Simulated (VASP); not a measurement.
ScHg, 2 atoms in the cell. Symmetry: Pm-3m, No. 221, cubic system. Conventional cell: a = 3.570 Å, b = 3.570 Å, c = 3.570 Å, α = 90.00°, β = 90.00°, γ = 90.00°. Sc (site symmetry m-3m) has 8 Hg at 3.09 Å and 6 Sc at 3.57 Å within 4.1 Å. Hg (site symmetry m-3m) has 8 Sc at 3.09 Å and 6 Hg at 3.57 Å within 4.1 Å. 

| Quantity | Value |
| --- | --- |
| Program | VASP 6.6.1 |
| Task | single point |
| Functional | r2SCAN |
| Potentials or basis | VASP PAW PBE potentials, release 64 (Sc_sv, Hg) |
| Cutoff | 520 eV |
| k mesh | 10 × 10 × 10 |
| Occupations | fermi-dirac, width 0.1 eV |
| Spin | no spin polarisation |
| Dipole correction | no |
| Further INCAR settings | ALGO = Normal; EDIFF = 1e-07; NBANDS = 18 |

Potentials or basis: VASP PAW PBE potentials, release 64 (Sc_sv, Hg).

The run is started by

```sh
$ cat potpaw_PBE.64/Sc_sv/POTCAR potpaw_PBE.64/Hg/POTCAR > POTCAR
$ cp INCAR.step1 INCAR
$ mpirun -np 1 vasp_std > vasp.out
$ cp INCAR.step2 INCAR
$ mpirun -np 1 vasp_std > vasp.out
```

Hardware: 1 thread of Intel Xeon 8481C (shared host).

How long does it take, and how much memory?

Wall time 3.9 min on 1 thread of Intel Xeon 8481C, on a shared host, peak memory 0.2 GiB. Counts: k points 56.
